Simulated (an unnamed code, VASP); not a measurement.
**ZnO: VASP beside the unnamed code**

Contents of INCAR:

```
ALGO     = Normal         # electronic algorithm
EDIFF    = 1E-6           # SCF threshold, eV
EDIFFG   = -0.01          # ionic threshold
ENCUT    = 600            # plane-wave cutoff, eV
GGA      = RP             # functional
IBRION   = 2              # ionic algorithm
ISIF     = 3              # what is computed and relaxed
ISMEAR   = -1             # smearing method
IVDW     = 12             # dispersion correction
LASPH    = True           # aspherical terms in the spheres
LCHARG   = False          # write CHGCAR
LREAL    = False          # projectors in reciprocal space
LWAVE    = False          # write WAVECAR
NELM     = 100            # most SCF steps
NSW      = 60             # ionic steps
PREC     = Accurate       # precision mode
SIGMA    = 0.05           # smearing width, eV
```

Contents of KPOINTS:

```
k-points
0
Gamma
  10 10 9
```

File POSCAR:

```
ZnO
1.0
    1.4332300000     -3.5270800000      0.0000000000
    1.4332300000      3.5270800000      0.0000000000
    0.0000000000      0.0000000000      2.8384900000
Zn O
1 1
Direct
    0.0000000000      0.0000000000      0.0000000000
    0.5000000000      0.5000000000      0.5000000000
```

input.yaml

```yaml
crystal:
  lattice:
    - [1.43323, -3.52708, 0.0]
    - [1.43323, 3.52708, 0.0]
    - [0.0, 0.0, 2.83849]
  atoms:
    - { symbol: Zn, position: [0.0, 0.0, 0.0] }
    - { symbol: O, position: [0.5, 0.5, 0.5] }
hamiltonian:
  xc: rpbe
  pseudopotentials: { kind: paw }
  dispersion: d3bj
kpoints:
  mp_grid: { grid: [10, 10, 9] }
scf:
  occupations: { method: fermi_dirac, width: 0.05 }
output:
  forces: true
  stress: true
  eigenvalues: true
  write_density: true
  write_potential: true
  elf: true
  volumetric_format: npy
relax:
  f_tol: 0.01
  max_steps: 40
  cell: { stress_tol: 0.05 }
```

Alike in both runs: task relaxation of cell and atoms; functional RPBE; dispersion D3(BJ); k mesh 10 × 10 × 9; occupations fermi-dirac, width 0.05 eV; no spin polarisation.

|  | VASP | unnamed code |
| --- | --- | --- |
| version | VASP 6.6.1 | unnamed code |
| potentials or method | VASP PAW PBE potentials, release 64 (Zn, O) | unnamed-code PAW |
| plane-wave cutoff (eV) | 600 | 420 |
| valence electrons in the cell | 18 | 18 |

|  | VASP | unnamed code | unnamed code less VASP |
| --- | --- | --- | --- |
| gap on the k mesh at the Fermi level, each at its own relaxed structure (eV) | none | none | - |
| relaxed volume (Å³/atom) | 9.74 | 9.72 | -0.022 |
| relaxed cell length with the largest relative difference (Å) | 2.818 | 2.823 | +0.0043 |

VASP's potentials were made for PBE, not for RPBE. A gap of «none» marks a metal or a gap that the smearing closes.

Noted on VASP's run: the volume moved by over 15 %. Noted on the unnamed code's run: the volume moved by over 15 %; the plane-wave basis is chosen anew once the cell has moved, so the energies of steps on either side of that aren't comparable.

Time and hardware:

|  | VASP | unnamed code |
| --- | --- | --- |
| wall time | not given | 36 s |
| run on | 1 core | 2 threads |
| processor | Intel Xeon 6975P-C (Granite Rapids) | Intel Xeon at 2.7 GHz |
| launch command | `mpirun -np 1 vasp_std > vasp.out` | `dft run input.yaml --threads 2 --pin off --max-ram 5632MiB --backend cpu --events-out ev --progress --plain --runs-dir out` |

Each time is that of a single run on a shared host, so it is rough. The unnamed code's time covers its whole relaxation, of 16 steps. The unnamed code was a development build. These times show the scale of the cost.
